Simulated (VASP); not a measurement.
Here is a VASP 6.6.1 calculation.

INCAR

```
PREC = Accurate ; ENCUT = 600
EDIFF = 1E-6 ; ISMEAR = 0
SIGMA = 0.1 ; LREAL = Auto
LASPH = T ; NELM = 60
ALGO = Fast ; ISIF = 3
LWAVE = F ; LCHARG = F
GGA = PE ; IBRION = 2
NSW = 45 ; EDIFFG = -0.04
ISYM = 0
```

File KPOINTS:

```
Automatic mesh
0
Gamma
  4 4 3
```

POSCAR

```
RuWO4
1.0
    0.0336368079     -4.8427076947      2.8392359442
   -4.8421863414      0.0337056117      2.8393417962
   -4.8079294521     -4.8085884129     -2.8384936767
O Ru W
12 3 3
Direct
    0.2399555103      0.2400451266      0.4761350024
    0.5696948518      0.5697607046      0.1459863053
    0.9065166683      0.9065535832      0.8061410872
    0.0968990884      0.0965722001      0.1862945027
    0.4265329130      0.4261909984      0.8558413589
    0.7599449967      0.7596241938      0.5261375907
    0.6389844307      0.0275509964      0.1660897806
    0.9543187083      0.3745007845      0.8350680166
    0.2919961029      0.7120341572      0.4971752759
    0.0276649776      0.6388033671      0.1661183869
    0.3745353320      0.9540591026      0.8349661325
    0.7119964685      0.2918487309      0.4971273104
    0.3333691108      0.3332104089      0.1660443192
    0.6659551130      0.6658147328      0.8358232011
    0.0004035517      0.0003724030      0.4964087433
    0.3330716077      0.3328971309      0.6662294436
    0.6570050941      0.6568651542      0.3438353156
    0.0097194318      0.0095647373      0.9882293001
```

Potentials or basis: VASP PAW PBE potentials, release 64 (O, Ru_pv, W_sv).

Run with:

```bash
$ cat potpaw_PBE.64/O/POTCAR potpaw_PBE.64/Ru_pv/POTCAR potpaw_PBE.64/W_sv/POTCAR > POTCAR
$ mpirun -np 1 vasp_std > vasp.out
```

(1) Predict the band gap on the k mesh.

(2) Predict the relaxed volume.

(3) Predict the relaxed cell.

(4) What does it give for the space group after relaxing (to 0.1 Å)?

Results:

(1) zero (bands 78 and 79 overlap by 0.32 eV).

(2) 11.13 Å³/atom.

(3) a = 5.617 Å, b = 5.617 Å, c = 7.371 Å, α = 68.81°, β = 68.80°, γ = 75.60°.

(4) C2/m (No. 12).

Caveat: spin-orbit coupling is left out, which moves the levels of the heavy elements.

Time and hardware: the PBE cell relaxation behind this (18 atoms in its input) took 43 min of wall time on one MPI rank of virtual AMD Turin. The host was shared, so the time is rough.
